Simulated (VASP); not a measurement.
# Ni (Fm-3m) in VASP: single point with PBE+D3(BJ)

Aim: the single point of Ni with PBE+D3(BJ).

All numbers are computed with VASP 6.6.1; they aren't measurements. Logs are shortened: lines on timing, memory, paths and dates and some standing lists are left out, and cuts for length are marked.

### 1 The cell of the first run

Symmetry: Fm-3m, No. 225, cubic system. Conventional cell: a = 3.479 Å, b = 3.479 Å, c = 3.479 Å, α = 90.00°, β = 90.00°, γ = 90.00°. Within 3.2 Å of Ni (site symmetry m-3m) lie 12 Ni at 2.46 Å.

### 2 Single point, PBE+D3(BJ), collinear spin, ferromagnetic start

Input file INCAR:

```
SYSTEM = Ni
ALGO = Normal
EDIFF = 1E-6
ENCUT = 600
GGA = PE
GGA_COMPAT = .FALSE.
ISIF = 2
ISMEAR = 0
ISPIN = 2
IVDW = 12
LASPH = .TRUE.
LCHARG = .FALSE.
LMAXMIX = 4
LORBIT = 11
LREAL = .FALSE.
LWAVE = .FALSE.
MAGMOM = 0.81
NBANDS = 15
NELM = 200
PREC = Accurate
SIGMA = 0.1
```

Input file KPOINTS:

```
k-points
0
G
  20 20 20
  0 0 0
```

Input file POSCAR:

```
Ni
1.0
    0.0000000000      1.7392938068      1.7392938068
    1.7392938068      0.0000000000      1.7392938068
    1.7392938068      1.7392938068      0.0000000000
Ni
1
Direct
    0.0000000000      0.0000000000      0.0000000000
```

Potentials or basis: VASP PAW PBE potentials, release 64 (Ni).

Command:

```
$ cat potpaw_PBE.64/Ni/POTCAR > POTCAR
$ mpirun -np 1 vasp_std > vasp.out
```

OUTCAR:

```text
SYSTEM = Ni
   EDIFF = 1E-6
   ENCUT = 600
   GGA = PE
   ISIF = 2
   ISMEAR = 0
   ISPIN = 2
   IVDW = 12
   LASPH = .TRUE.
   LORBIT = 11
   LREAL = .FALSE.
   NELM = 200
   PREC = Accurate
 IVDW          = 12

 ion  position               nearest neighbor table
   1  0.000  0.000  0.000-

  LATTYP: Found a face centered cubic cell.
 ALAT       =     3.4785876136

  Lattice vectors:

 A1 = (   0.0000000000,   1.7392938068,   1.7392938068)
 A2 = (   1.7392938068,   0.0000000000,   1.7392938068)
 A3 = (   1.7392938068,   1.7392938068,   0.0000000000)

Analysis of symmetry for initial positions (statically):
=====================================================================
 Subroutine PRICEL returns:
 Original cell was already a primitive cell.

 Routine SETGRP: Setting up the symmetry group for a
 face centered cubic supercell.

 Subroutine GETGRP returns: Found 48 space group operations
 (whereof 48 operations were pure point group operations)
 out of a pool of 48 trial point group operations.

The static configuration has the point symmetry O_h .

Analysis of symmetry for dynamics (positions and initial velocities):
=====================================================================
 Subroutine PRICEL returns:
 Original cell was already a primitive cell.

 Routine SETGRP: Setting up the symmetry group for a
 face centered cubic supercell.

 Subroutine GETGRP returns: Found 48 space group operations
 (whereof 48 operations were pure point group operations)
 out of a pool of 48 trial point group operations.

The dynamic configuration has the point symmetry O_h .

Analysis of structural, dynamic, and magnetic symmetry:
=====================================================================
 Subroutine PRICEL returns:
 Original cell was already a primitive cell.

 Routine SETGRP: Setting up the symmetry group for a
 face centered cubic supercell.

 Subroutine GETGRP returns: Found 48 space group operations
 (whereof 48 operations were pure point group operations)
 out of a pool of 48 trial point group operations.

The overall configuration has the point symmetry O_h .

 Subroutine INISYM returns: Found 48 space group operations
 (whereof 48 operations are pure point group operations),
 and found     1 'primitive' translations

----------------------------------------------------------------------------------------

                                     Primitive cell

  volume of cell :      10.5232

  direct lattice vectors                    reciprocal lattice vectors
     0.000000000  1.739293807  1.739293807    -0.287472995  0.287472995  0.287472995
     1.739293807  0.000000000  1.739293807     0.287472995 -0.287472995  0.287472995
     1.739293807  1.739293807  0.000000000     0.287472995  0.287472995 -0.287472995

  length of vectors
     2.459732891  2.459732891  2.459732891     0.497917833  0.497917833  0.497917833

  position of ions in fractional coordinates (direct lattice)
     0.000000000  0.000000000  0.000000000

  ion indices of the primitive-cell ions
   primitive index   ion index
                 1           1

----------------------------------------------------------------------------------------

 KPOINTS: k-points

Automatic generation of k-mesh.
 Grid dimensions read from file:
 generate k-points for:   20   20   20

 Generating k-lattice:

  Cartesian coordinates                     Fractional coordinates (reciprocal lattice)
    -0.014373650  0.014373650  0.014373650     0.050000000  0.000000000  0.000000000
     0.014373650 -0.014373650  0.014373650     0.000000000  0.050000000  0.000000000
     0.014373650  0.014373650 -0.014373650     0.000000000  0.000000000  0.050000000

  Length of vectors
     0.024895892  0.024895892  0.024895892

  Shift w.r.t. Gamma in fractional coordinates (k-lattice)
     0.000000000  0.000000000  0.000000000

 Subroutine IBZKPT returns following result:
 ===========================================

 Found    256 irreducible k-points:

 Following reciprocal coordinates:
            Coordinates               Weight
  0.000000  0.000000  0.000000      1.000000
  0.050000  0.000000  0.000000      8.000000
  0.100000  0.000000  0.000000      8.000000
  0.150000  0.000000  0.000000      8.000000
  0.200000  0.000000  0.000000      8.000000
  0.250000  0.000000  0.000000      8.000000
[... 16 lines left out ...]
 -0.400000  0.050000  0.000000     24.000000
 -0.350000  0.050000  0.000000     24.000000
 [... further k-points ...]
   k-points           NKPTS =    256   k-points in BZ     NKDIM =    256   number of bands    NBANDS=     15
   number of dos      NEDOS =    301   number of ions     NIONS =      1
   total plane-waves  NPLWV =   8000
   dimension x,y,z NGX =    20 NGY =   20 NGZ =   20
   dimension x,y,z NGXF=    40 NGYF=   40 NGZF=   40
   ions per type =               1
   NGX,Y,Z   is equivalent  to a cutoff of  13.52, 13.52, 13.52 a.u.
   NGXF,Y,Z  is equivalent  to a cutoff of  27.03, 27.03, 27.03 a.u.
 SYSTEM =  Ni
   PREC   = accura    normal or accurate (medium, high low for compatibility)
   ISTART =      0    job   : 0-new  1-cont  2-samecut
   ICHARG =      2    charge: 1-file 2-atom 10-const
   ISPIN  =      2    spin polarized calculation?
   LNONCOLLINEAR =      F non collinear calculations
   LSORBIT =      F    spin-orbit coupling
   LASPH  =      T    aspherical Exc in radial PAW
   ENCUT  =  600.0 eV  44.10 Ry    6.64 a.u.   4.91  4.91  4.91*2*pi/ulx,y,z
   NELM   =    200;   NELMIN=  2; NELMDL= -5     # of ELM steps
   EDIFF  = 0.1E-05   stopping-criterion for ELM
   LREAL  =      F    real-space projection
   EDIFFG = 0.1E-04   stopping-criterion for IOM
   NSW    =      0    number of steps for IOM
   IBRION =     -1    ionic relax: 0-MD 1-quasi-New 2-CG
   NFREE  =      0    steps in history (QN), initial steepest desc. (CG)
   ISIF   =      2    stress and relaxation
   ISYM   =      2    0-nonsym 1-usesym 2-fastsym
   POTIM  = 0.5000    time-step for ionic-motion
   TEBEG  =    0.0;   TEEND  =   0.0 temperature during run
   PSTRESS=    0.0 pullay stress
   NELECT =      10.0000    total number of electrons
   NUPDOWN=      -1.0000    fix difference up-down
   EMIN   =  10.00;   EMAX   =-10.00  energy-range for DOS
   EFERMI =   0.00;   METHOD = LEGACY
   ISMEAR =     0;   SIGMA  =   0.10  broadening in eV -4-tet -1-fermi 0-gaus
   EFERMI_NEDOS =   21; number of points for ismear=-14 and -15
   IALGO  =     38    algorithm
   IMIX   =      4    mixing-type and parameters
     AMIX     =   0.40;   BMIX     =  1.00
     AMIX_MAG =   1.60;   BMIX_MAG =  1.00
  volume/ion in A,a.u.               =      10.52        71.01
  Fermi-wavevector in a.u.,A,eV,Ry     =   1.609503  3.041520 35.245906  2.590501
  Thomas-Fermi vector in A             =   2.705203
   LORBIT       =     11    0 simple, 1 ext, 2 COOP (PROOUT), +10 PAW based schemes
   GGA     = PE    functional components
   LHFCALC =     F    Hartree Fock is set to
   AEXX    =    0.0000 exact exchange contribution
   IVDW    =    12    specifies the selected vdW correction
   LEPSILON=     F    determine dielectric tensor
   LRPA    =     F    only Hartree local field effects (RPA)
 spin polarized calculation
 Gauss-broadening in eV      SIGMA  =   0.10
  energy-cutoff  :      600.00
  volume of cell :       10.52
 maximum number of plane-waves:       363
   NGX =  9   NGY =  9   NGZ =  9

 number of electron      10.0000000 magnetization       0.6224090

 Free energy of the ion-electron system (eV)
  ---------------------------------------------------
  ext. energy  EPLUGINS =         0.00000000
  ---------------------------------------------------
  free energy    TOTEN  =        -5.46686069 eV

  energy without entropy =       -5.45843578  energy(sigma->0) =       -5.46264824

 E-fermi :   9.8565     XC(G=0): -13.4534

 val. band max:        9.8548729341   @ k =   0.4000   0.0000   0.0000
 cond. band min:       9.8575617998   @ k =  -0.2500   0.1000   0.0000
 fundamental gap:      0.0026888658
 Fermi energy:         9.8565252149

 spin component 1

 k-point     1 :       0.0000    0.0000    0.0000
  band No.  band energies     occupation
      1       0.6117      1.00000
      2       7.3356      1.00000
      3       7.3356      1.00000
      4       7.3356      1.00000
      5       8.5683      1.00000
      6       8.5683      1.00000
      7      33.8636      0.00000
      8      37.9863      0.00000
      9      37.9863      0.00000
     10      37.9863      0.00000
     11      41.0395      0.00000
     12      41.0395      0.00000
     13      41.0395      0.00000
     14      43.9199      0.00000
     15      50.6074      0.00000

 k-point     2 :       0.0500    0.0000    0.0000
  band No.  band energies     occupation
      1       0.7122      1.00000
      2       7.3087      1.00000
      3       7.3587      1.00000
      4       7.3587      1.00000
      5       8.5582      1.00000
      6       8.5582      1.00000
      7      33.5903      0.00000
      8      36.5935      0.00000
      9      37.7485      0.00000
     10      37.7485      0.00000
     11      41.3891      0.00000
     12      41.3891      0.00000
     13      41.9074      0.00000
     14      44.7469      0.00000
     15      49.5491      0.00000
[... 365 lines left out ...]
      3       7.4244      1.00000
      4       8.2284      1.00000
      5       9.0905      1.00000
      6       9.5999      0.99986
      7      17.3807      0.00000
      8      31.8082      0.00000
      9      34.1189      0.00000
     10      35.5468      0.00000
     11      38.2962      0.00000
     12      39.7200      0.00000
     13      44.8274      0.00000
     14      53.6251      0.00000
     15      54.2149      0.00000

 k-point    24 :      -0.3500    0.0500    0.0000
  band No.  band energies     occupation
      1       4.4984      1.00000
      2       7.4225      1.00000
      3       7.4800      1.00000
      4       7.5987      1.00000
      5       8.9188      1.00000
      6       9.2839      1.00000
      7      19.2680      0.00000
      8      31.9101      0.00000
      9      34.3799      0.00000
     10      36.4003      0.00000
     11      38.3131      0.00000
     12      40.1942      0.00000
     13      44.5714      0.00000
     14      51.3843      0.00000
     15      52.8249      0.00000

 [... further k-points ...]

 spin component 2

 k-point     1 :       0.0000    0.0000    0.0000
  band No.  band energies     occupation
      1       0.5786      1.00000
      2       8.0844      1.00000
      3       8.0844      1.00000
      4       8.0844      1.00000
      5       9.1509      1.00000
      6       9.1509      1.00000
      7      33.7064      0.00000
      8      37.9640      0.00000
      9      37.9640      0.00000
     10      37.9640      0.00000
     11      41.1440      0.00000
     12      41.1440      0.00000
     13      41.1440      0.00000
     14      43.8000      0.00000
     15      50.8170      0.00000

 k-point     2 :       0.0500    0.0000    0.0000
  band No.  band energies     occupation
      1       0.6792      1.00000
      2       8.0540      1.00000
      3       8.1085      1.00000
      4       8.1085      1.00000
      5       9.1402      1.00000
      6       9.1402      1.00000
      7      33.4627      0.00000
      8      36.5847      0.00000
      9      37.7461      0.00000
     10      37.7461      0.00000
     11      41.4704      0.00000
     12      41.4704      0.00000
     13      41.9372      0.00000
     14      44.6652      0.00000
     15      49.7285      0.00000
[... 365 lines left out ...]
      3       8.0409      1.00000
      4       8.4967      1.00000
      5       9.8337      0.62644
      6      10.2155      0.00000
      7      17.6986      0.00000
      8      31.7423      0.00000
      9      34.1520      0.00000
     10      35.6367      0.00000
     11      38.3410      0.00000
     12      39.7479      0.00000
     13      44.9299      0.00000
     14      53.6998      0.00000
     15      54.8001      0.00000

 k-point    24 :      -0.3500    0.0500    0.0000
  band No.  band energies     occupation
      1       4.7164      1.00000
      2       7.9500      1.00000
      3       8.0637      1.00000
      4       8.1070      1.00000
      5       9.6451      0.99861
      6       9.9741      0.04820
      7      19.5170      0.00000
      8      31.8709      0.00000
      9      34.3915      0.00000
     10      36.5045      0.00000
     11      38.3453      0.00000
     12      40.2162      0.00000
     13      44.6378      0.00000
     14      51.4619      0.00000
     15      53.1477      0.00000

 [... further k-points ...]

------------------------ aborting loop because EDIFF is reached ----------------------------------------

 Edisp (eV)   -0.47887

 E8    (eV) :    -0.2071

  FORCE on cell =-STRESS in cart. coord.  units (eV):
  Direction    XX          YY          ZZ          XY          YZ          ZX
  --------------------------------------------------------------------------------------
  -------------------------------------------------------------------------------------
  Total      -0.01805    -0.01805    -0.01805    -0.00000     0.00000    -0.00000
  in kB      -2.74846    -2.74846    -2.74846    -0.00000     0.00000    -0.00000
  external pressure =       -2.75 kB  Pullay stress =        0.00 kB

 VOLUME and BASIS-vectors are now :
 -----------------------------------------------------------------------------
  energy-cutoff  :      600.00
  volume of cell :       10.52
      direct lattice vectors                 reciprocal lattice vectors
     0.000000000  1.739293807  1.739293807    -0.287472995  0.287472995  0.287472995
     1.739293807  0.000000000  1.739293807     0.287472995 -0.287472995  0.287472995
     1.739293807  1.739293807  0.000000000     0.287472995  0.287472995 -0.287472995

 POSITION                                       TOTAL-FORCE (eV/Angst)
 -----------------------------------------------------------------------------------
      0.00000      0.00000      0.00000         0.000000      0.000000      0.000000
 -----------------------------------------------------------------------------------
    total drift:                                0.000000     -0.000000      0.000000

  FREE ENERGIE OF THE ION-ELECTRON SYSTEM (eV)
  ---------------------------------------------------
  free  energy   TOTEN  =        -5.9457331614 eV

  energy  without entropy=       -5.9373082485  energy(sigma->0) =       -5.94152070

 total charge

# of ion       s       p       d       tot
------------------------------------------
    1        0.512   0.528   8.330   9.371

 magnetization (x)

# of ion       s       p       d       tot
------------------------------------------
    1       -0.007  -0.025   0.664   0.632
```

Wall time 82 s (1 thread of Intel Xeon 8481C, shared host); peak memory 0.2 GiB.

Results:

| Quantity | Value |
| --- | --- |
| Free energy | -5.9457 eV |
| Pressure | -0.3 GPa |
| Net moment | 0.62 μB per cell |
| Site moments | Ni +0.63 μB |
| Valence electrons inside the program's atomic spheres | Ni 9.37 |
| Dispersion energy per atom | -0.479 eV |

Levels at points of the mesh, in eV from the Fermi level:
Spin up:
```
           k point  band 1  band 2  band 3  band 4  band 5  band 6  band 7  band 8  band 9  band 10
(0.00, 0.00, 0.00)   -9.24   -2.52   -2.52   -2.52   -1.29   -1.29   24.01   28.13   28.13    28.13
(0.50, 0.00, 0.00)   -5.02   -2.51   -2.51   -0.60   -0.60   -0.35    5.90   22.48   25.26    25.26
(0.50, 0.50, 0.00)   -4.85   -4.37   -0.54   -0.46   -0.46    2.47    9.52   15.14   15.14    20.15
```
Spin down:
| k point | band 3 | band 4 | band 5 | band 6 | band 7 | band 8 |
| --- | --- | --- | --- | --- | --- | --- |
| (0.00, 0.00, 0.00) | -1.77 | -1.77 | -0.71 | -0.71 | 23.85 | 28.11 |
| (0.50, 0.00, 0.00) | -1.89 | -0.41 | 0.16 | 0.16 | 6.33 | 22.34 |
| (0.50, 0.50, 0.00) | 0.07 | 0.40 | 0.40 | 2.43 | 9.76 | 15.15 |
